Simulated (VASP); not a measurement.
# Ga6AsP4 (a cell with a defect) in VASP: a series of runs

Runs on Ga6AsP4 (a cell with a defect). Level: PBE. Tasks: single point.

Program: VASP 6.6.1. These are calculated values, not measurements. Logs are shortened: lines on timing, memory, paths and dates and some standing lists are left out, and cuts for length are marked.

### 1 The cell of the first run

The cell holds a defect, 11 atoms: a = 6.394 Å, b = 6.722 Å, c = 6.722 Å, α = 120.00°, β = 90.00°, γ = 90.00°.

### 2 Single point, PBE

The input, INCAR:

```
SYSTEM = Ga6AsP4
ALGO = Normal ; EDIFF = 1E-6
ENCUT = 400 ; GGA = PE
GGA_COMPAT = .False. ; ISIF = 2
ISMEAR = 0 ; LASPH = .True.
LCHARG = .False. ; LREAL = .False.
LWAVE = .False. ; NBANDS = 62
NELM = 120 ; PREC = Accurate
SIGMA = 0.02
```

The input, KPOINTS:

```
Automatic mesh
0
Gamma
  2 3 3
  0.5 0 0
```

The input, POSCAR:

```
Ga6AsP4
1.0
    0.0000000000      0.0000000000      6.3938253771
   -5.8216462079     -3.3611290053      0.0000000000
    5.8216462079     -3.3611290053      0.0000000000
Ga As P
6 1 4
Direct
    0.4993750707      0.3333333824      0.3333333824
    0.4856959358      1.0000000709      0.6666666923
    0.5126295772      0.6666666752      0.0000000896
    0.9916947408      0.2881247942      0.9436764825
    0.9916947408      0.9888850027      0.3785418329
    0.9916947408      0.7229901999      0.6777816814
    0.8847185630      0.3333333824      0.3333333824
    0.8836328280      0.6666666752      0.0000000896
    0.3762713021      0.3339223659      0.9974939507
    0.3762713021      0.9969048234      0.3327442300
    0.3762713021      0.6691728075      0.6697618162
```

Potentials or basis: VASP PAW PBE potentials, release 64 (Ga_d, As, P).

Started as:

```
> cat potpaw_PBE.64/Ga_d/POTCAR potpaw_PBE.64/As/POTCAR potpaw_PBE.64/P/POTCAR > POTCAR
> mpirun -np 1 vasp_std > vasp.out
```

OUTCAR:

```text
SYSTEM = Ga6AsP4
   EDIFF = 1E-6
   ENCUT = 400
   GGA = PE
   ISIF = 2
   ISMEAR = 0
   LASPH = .True.
   LREAL = .False.
   NELM = 120
   PREC = Accurate

 ion  position               nearest neighbor table
   1  0.499  0.333  0.333-   9 2.39  11 2.39  10 2.39   7 2.46
   2  0.486  0.000  0.667-   9 2.34  11 2.34  10 2.34
   3  0.513  0.667  0.000-   8 2.37  10 2.39   9 2.39  11 2.39
   4  0.992  0.288  0.944-   8 2.48   9 2.48   7 2.57
   5  0.992  0.989  0.379-   8 2.48  10 2.48   7 2.57
   6  0.992  0.723  0.678-   8 2.48  11 2.48   7 2.57
   7  0.885  0.333  0.333-   1 2.46   6 2.57   5 2.57   4 2.57
   8  0.884  0.667  0.000-   3 2.37   5 2.48   4 2.48   6 2.48
   9  0.376  0.334  0.997-   2 2.34   1 2.39   3 2.39   4 2.48
  10  0.376  0.997  0.333-   2 2.34   1 2.39   3 2.39   5 2.48
  11  0.376  0.669  0.670-   2 2.34   1 2.39   3 2.39   6 2.48

  LATTYP: Found a hexagonal cell.
 ALAT       =     6.7222580105
 C/A-ratio  =     0.9511425130

  Lattice vectors:

 A1 = (  -5.8216462079,  -3.3611290053,   0.0000000000)
 A2 = (   5.8216462079,  -3.3611290053,   0.0000000000)
 A3 = (   0.0000000000,   0.0000000000,   6.3938253771)

Analysis of symmetry for initial positions (statically):
=====================================================================
 Subroutine PRICEL returns:
 Original cell was already a primitive cell.

 Routine SETGRP: Setting up the symmetry group for a
 hexagonal supercell.

 Subroutine GETGRP returns: Found  3 space group operations
 (whereof  1 operations were pure point group operations)
 out of a pool of 24 trial point group operations.

The static configuration has the point symmetry C_1 .
 The point group associated with its full space group is C_3 .

Analysis of symmetry for dynamics (positions and initial velocities):
=====================================================================
 Subroutine PRICEL returns:
 Original cell was already a primitive cell.

 Routine SETGRP: Setting up the symmetry group for a
 hexagonal supercell.

 Subroutine GETGRP returns: Found  3 space group operations
 (whereof  1 operations were pure point group operations)
 out of a pool of 24 trial point group operations.

The dynamic configuration has the point symmetry C_1 .
 The point group associated with its full space group is C_3 .

 Subroutine INISYM returns: Found  3 space group operations
 (whereof  1 operations are pure point group operations),
 and found     1 'primitive' translations

----------------------------------------------------------------------------------------

                                     Primitive cell

  volume of cell :     250.2198

  direct lattice vectors                    reciprocal lattice vectors
     0.000000000  0.000000000  6.393825377     0.000000000  0.000000000  0.156400893
    -5.821646208 -3.361129005  0.000000000    -0.085886360 -0.148759539  0.000000000
     5.821646208 -3.361129005  0.000000000     0.085886360 -0.148759539  0.000000000

  length of vectors
     6.393825377  6.722258011  6.722258011     0.156400893  0.171772719  0.171772719

  position of ions in fractional coordinates (direct lattice)
     0.499375071  0.333333382  0.333333382
     0.485695936  0.000000071  0.666666692
     0.512629577  0.666666675  0.000000090
     0.991694741  0.288124794  0.943676483
     0.991694741  0.988885003  0.378541833
     0.991694741  0.722990200  0.677781681
     0.884718563  0.333333382  0.333333382
     0.883632828  0.666666675  0.000000090
     0.376271302  0.333922366  0.997493951
     0.376271302  0.996904823  0.332744230
     0.376271302  0.669172807  0.669761816

  ion indices of the primitive-cell ions
   primitive index   ion index
                 1           1
                 2           2
                 3           3
                 4           4
                 5           5
                 6           6
                 7           7
                 8           8
                 9           9
                10          10
                11          11

----------------------------------------------------------------------------------------

 KPOINTS: Automatic mesh

Automatic generation of k-mesh.
 Grid dimensions read from file:
 generate k-points for:    2    3    3

 Generating k-lattice:

  Cartesian coordinates                     Fractional coordinates (reciprocal lattice)
     0.000000000  0.000000000  0.078200447     0.500000000  0.000000000  0.000000000
    -0.028628787 -0.049586513  0.000000000     0.000000000  0.333333333  0.000000000
     0.028628787 -0.049586513  0.000000000     0.000000000  0.000000000  0.333333333

  Length of vectors
     0.078200447  0.057257573  0.057257573

  Shift w.r.t. Gamma in fractional coordinates (k-lattice)
     0.500000000  0.000000000  0.000000000

 Subroutine IBZKPT returns following result:
 ===========================================

 Found      5 irreducible k-points:

 Following reciprocal coordinates:
            Coordinates               Weight
  0.250000  0.000000  0.000000      2.000000
  0.250000  0.333333  0.000000      6.000000
  0.250000  0.000000  0.333333      6.000000
  0.250000  0.333333  0.333333      2.000000
  0.250000 -0.333333 -0.333333      2.000000
   k-points           NKPTS =      5   k-points in BZ     NKDIM =      5   number of bands    NBANDS=     62
   number of dos      NEDOS =    301   number of ions     NIONS =     11
   total plane-waves  NPLWV =  96768
   dimension x,y,z NGX =    42 NGY =   48 NGZ =   48
   dimension x,y,z NGXF=    84 NGYF=   96 NGZF=   96
   ions per type =               6   1   4
   NGX,Y,Z   is equivalent  to a cutoff of  10.92, 11.87, 11.87 a.u.
   NGXF,Y,Z  is equivalent  to a cutoff of  21.84, 23.74, 23.74 a.u.
 SYSTEM =  Ga6AsP4
   PREC   = accura    normal or accurate (medium, high low for compatibility)
   ISTART =      0    job   : 0-new  1-cont  2-samecut
   ICHARG =      2    charge: 1-file 2-atom 10-const
   ISPIN  =      1    spin polarized calculation?
   LNONCOLLINEAR =      F non collinear calculations
   LSORBIT =      F    spin-orbit coupling
   LASPH  =      T    aspherical Exc in radial PAW
   ENCUT  =  400.0 eV  29.40 Ry    5.42 a.u.  10.43 10.96 10.96*2*pi/ulx,y,z
   NELM   =    120;   NELMIN=  2; NELMDL= -5     # of ELM steps
   EDIFF  = 0.1E-05   stopping-criterion for ELM
   LREAL  =      F    real-space projection
   EDIFFG = 0.1E-04   stopping-criterion for IOM
   NSW    =      0    number of steps for IOM
   IBRION =     -1    ionic relax: 0-MD 1-quasi-New 2-CG
   NFREE  =      0    steps in history (QN), initial steepest desc. (CG)
   ISIF   =      2    stress and relaxation
   ISYM   =      2    0-nonsym 1-usesym 2-fastsym
   POTIM  = 0.5000    time-step for ionic-motion
   TEBEG  =    0.0;   TEEND  =   0.0 temperature during run
   PSTRESS=    0.0 pullay stress
   NELECT =     103.0000    total number of electrons
   NUPDOWN=      -1.0000    fix difference up-down
   EMIN   =  10.00;   EMAX   =-10.00  energy-range for DOS
   EFERMI =   0.00;   METHOD = LEGACY
   ISMEAR =     0;   SIGMA  =   0.02  broadening in eV -4-tet -1-fermi 0-gaus
   EFERMI_NEDOS =   21; number of points for ismear=-14 and -15
   IALGO  =     38    algorithm
   IMIX   =      4    mixing-type and parameters
     AMIX     =   0.40;   BMIX     =  1.00
     AMIX_MAG =   1.60;   BMIX_MAG =  1.00
  volume/ion in A,a.u.               =      22.75       153.51
  Fermi-wavevector in a.u.,A,eV,Ry     =   1.217811  2.301330 20.178314  1.483064
  Thomas-Fermi vector in A             =   2.353119
   LORBIT       =      0    0 simple, 1 ext, 2 COOP (PROOUT), +10 PAW based schemes
   GGA     = PE    functional components
   LHFCALC =     F    Hartree Fock is set to
   AEXX    =    0.0000 exact exchange contribution
   IVDW    =     0    specifies the selected vdW correction
   LEPSILON=     F    determine dielectric tensor
   LRPA    =     F    only Hartree local field effects (RPA)
 non-spin polarized calculation
 Gauss-broadening in eV      SIGMA  =   0.02
  energy-cutoff  :      400.00
  volume of cell :      250.22
 maximum number of plane-waves:      4563
 NGX is ok and might be reduce to    42
   NGX = 21   NGY = 21   NGZ = 21

 number of electron     102.9999981 magnetization

 Free energy of the ion-electron system (eV)
  ---------------------------------------------------
  ext. energy  EPLUGINS =         0.00000000
  ---------------------------------------------------
  free energy    TOTEN  =       -45.40063764 eV

  energy without entropy =      -45.39465063  energy(sigma->0) =      -45.39764413

 E-fermi :   4.0010     XC(G=0):  -9.4652

 val. band max:        3.9920150713   @ k =   0.2500   0.0000   0.3333
 cond. band min:       4.4807916579   @ k =   0.2500   0.0000   0.0000
 fundamental gap:      0.4887765865
 Fermi energy:         4.0009812462

 k-point     1 :       0.2500    0.0000    0.0000
  band No.  band energies     occupation
      1     -11.2231      2.00000
      2     -11.2135      2.00000
      3     -11.2134      2.00000
      4     -11.1006      2.00000
      5     -11.1006      2.00000
      6     -10.9382      2.00000
[... 54 lines left out ...]
     61       8.0611      0.00000
     62       8.2271      0.00000

 k-point     2 :       0.2500    0.3333    0.0000
  band No.  band energies     occupation
      1     -11.2229      2.00000
      2     -11.2142      2.00000
      3     -11.2133      2.00000
      4     -11.1019      2.00000
      5     -11.1012      2.00000
      6     -10.9458      2.00000
[... 54 lines left out ...]
     61       8.0774      0.00000
     62       8.4068      0.00000

 k-point     3 :       0.2500    0.0000    0.3333
  band No.  band energies     occupation
      1     -11.2229      2.00000
      2     -11.2142      2.00000
      3     -11.2133      2.00000
      4     -11.1020      2.00000
      5     -11.1012      2.00000
      6     -10.9458      2.00000
[... 54 lines left out ...]
     61       8.1464      0.00000
     62       8.3581      0.00000

 k-point     4 :       0.2500    0.3333    0.3333
  band No.  band energies     occupation
      1     -11.2228      2.00000
      2     -11.2141      2.00000
      3     -11.2137      2.00000
      4     -11.1023      2.00000
      5     -11.1020      2.00000
      6     -10.9524      2.00000
[... 54 lines left out ...]
     61       7.6689      0.00000
     62       7.6745      0.00000

 k-point     5 :       0.2500   -0.3333   -0.3333
  band No.  band energies     occupation
      1     -11.2228      2.00000
      2     -11.2140      2.00000
      3     -11.2138      2.00000
      4     -11.1023      2.00000
      5     -11.1019      2.00000
      6     -10.9534      2.00000
[... 54 lines left out ...]
     61       7.7458      0.00000
     62       7.7720      0.00000

------------------------ aborting loop because EDIFF is reached ----------------------------------------

  FORCE on cell =-STRESS in cart. coord.  units (eV):
  Direction    XX          YY          ZZ          XY          YZ          ZX
  --------------------------------------------------------------------------------------
  -------------------------------------------------------------------------------------
  Total       -3.4226126     -3.4226126     -3.2797793     -0.0000002     -0.0000000      0.0000000
  in kB      -21.9152573    -21.9152573    -21.0006842     -0.0000013     -0.0000000      0.0000000
  external PRESSURE =     -21.6103996 kB  Pullay stress =       0.0000000 kB

 VOLUME and BASIS-vectors are now :
 -----------------------------------------------------------------------------
  energy-cutoff  :      400.00
  volume of cell :      250.22
      direct lattice vectors                 reciprocal lattice vectors
     0.000000000  0.000000000  6.393825377     0.000000000  0.000000000  0.156400893
    -5.821646208 -3.361129005  0.000000000    -0.085886360 -0.148759539  0.000000000
     5.821646208 -3.361129005  0.000000000     0.085886360 -0.148759539  0.000000000

 POSITION                                       TOTAL-FORCE (eV/Angst)
 -----------------------------------------------------------------------------------
      0.00000     -2.24075      3.19292        -0.000000      0.000000     -0.011325
      3.88110     -2.24075      3.10545        -0.000000      0.000000     -0.014702
     -3.88110     -2.24075      3.27766        -0.000000      0.000000      0.000520
      3.81639     -4.14024      6.34072        -0.002786      0.015609     -0.003769
     -3.55320     -4.59610      6.34072         0.014911     -0.005391     -0.003769
     -0.26319     -4.70818      6.34072        -0.012124     -0.010217     -0.003769
      0.00000     -2.24075      5.65674        -0.000000      0.000000      0.007245
     -3.88110     -2.24075      5.64979        -0.000000      0.000000      0.018034
      3.86308     -4.47506      2.40581        -0.003600      0.012939      0.003845
     -3.86651     -4.46912      2.40581         0.013005     -0.003351      0.003845
      0.00343     -4.50033      2.40581        -0.009405     -0.009587      0.003845
 -----------------------------------------------------------------------------------
    total drift:                               -0.000131     -0.000538      0.000540

  FREE ENERGIE OF THE ION-ELECTRON SYSTEM (eV)
  ---------------------------------------------------
  free  energy   TOTEN  =       -45.4006376376 eV

  energy  without entropy=      -45.3946506306  energy(sigma->0) =      -45.39764413
```

Wall time 80 s (1 thread of Intel Xeon Platinum 8375C at 2.90GHz (Ice Lake), shared host); peak memory 0.31 GiB.

Results:

| Quantity | Value |
| --- | --- |
| Free energy | -45.4006 eV |
| Pressure | -2.2 GPa |
| Largest force | 0.018 eV/Å |
| Band gap on the k mesh | zero (an odd number of electrons rules out a gap without spin polarisation) |

Forces in eV/Å, atoms in the order of the input:
```
Ga   0.000  0.000 -0.011
Ga   0.000  0.000 -0.015
Ga   0.000  0.000  0.001
Ga  -0.003  0.016 -0.004
Ga   0.015 -0.005 -0.004
Ga  -0.012 -0.010 -0.004
As   0.000  0.000  0.007
P    0.000  0.000  0.018
P   -0.004  0.013  0.004
P    0.013 -0.003  0.004
P   -0.009 -0.010  0.004
```

Stress tensor (GPa, compression positive):
```
-2.19  0.00  0.00
 0.00 -2.19  0.00
 0.00  0.00 -2.10
```

Caveat: the k points lie up to 0.49 Å⁻¹ apart, too coarse for converged energies and pressures of a metal; an odd number of electrons without spin polarisation forces a metal; a magnetic or distorted state may lie lower.

### 3 Single point, PBE

The input, INCAR:

```
SYSTEM = Ga6AsP4
PREC = Accurate ; ENCUT = 400
EDIFF = 1E-6 ; ISMEAR = 0
SIGMA = 0.02 ; LREAL = .False.
LASPH = .True. ; NELM = 120
ALGO = Normal ; ISIF = 2
LWAVE = .False. ; LCHARG = .False.
GGA = PE ; NBANDS = 62
GGA_COMPAT = .False.
```

KPOINTS is that of step 2.

The input, POSCAR:

```
Ga6AsP4
1.0
    0.0000000000      0.0000000000      6.3938253771
   -5.8216462079     -3.3611290053      0.0000000000
    5.8216462079     -3.3611290053      0.0000000000
Ga As P
6 1 4
Direct
    0.4839727108      0.3333333824      0.3333333824
    0.4995011299      1.0000000709      0.6666666923
    0.5135428021      0.6666666752      0.0000000896
    0.9915413115      0.3442085356      1.0567362042
    0.9915413115      1.0458610821      0.3224583108
    0.9915413115      0.6099305279      0.6208056305
    0.8848210056      0.0000000896      0.6666666752
    0.8846691404      0.6666666752      0.0000000896
    0.3762731789      0.3366149552      1.0024865767
    0.3762731789      0.9992049825      0.3300516432
    0.3762731789      0.6641800592      0.6674617770
```

Potentials or basis: VASP PAW PBE potentials, release 64 (Ga_d, As, P).

Started as:

```
> cat potpaw_PBE.64/Ga_d/POTCAR potpaw_PBE.64/As/POTCAR potpaw_PBE.64/P/POTCAR > POTCAR
> mpirun -np 1 vasp_std > vasp.out
```

Run time: 72 s. Hardware: 1 thread of Intel Xeon Platinum 8375C at 2.90GHz (Ice Lake), shared host; peak memory 0.3 GiB.

It converged, with:

- Free energy: -45.4008 eV
- Pressure: -2.2 GPa
- Largest force: 0.018 eV/Å
- Band gap on the k mesh: zero (an odd number of electrons rules out a gap without spin polarisation)

Forces in eV/Å, atoms in the order of the input:
```
Ga   0.000  0.000 -0.004
Ga   0.000  0.000 -0.018
Ga   0.000  0.000 -0.003
Ga   0.003 -0.011  0.004
Ga  -0.011  0.003  0.004
Ga   0.008  0.008  0.004
As   0.000  0.000  0.007
P    0.000  0.000 -0.011
P    0.003  0.002  0.005
P    0.000 -0.003  0.005
P   -0.003  0.002  0.005
```

Stress tensor (GPa, compression positive):
```
-2.20  0.00  0.00
 0.00 -2.20  0.00
 0.00  0.00 -2.06
```

Levels at points of the mesh, in eV from the Fermi level:
```tsv
k point	band 47	band 48	band 49	band 50	band 51	band 52	band 53	band 54	band 55	band 56
(0.25, 0.00, 0.00)	-2.14	-2.12	-1.27	-1.01	-1.01	0.50	1.48	1.61	1.63	3.19
```

Caveat: the k points lie up to 0.49 Å⁻¹ apart, too coarse for converged energies and pressures of a metal; an odd number of electrons without spin polarisation forces a metal; a magnetic or distorted state may lie lower.

(Continued in part 2 of 2.)

The gap in the log of VASP goes by the Fermi energy; the results here count the filled bands.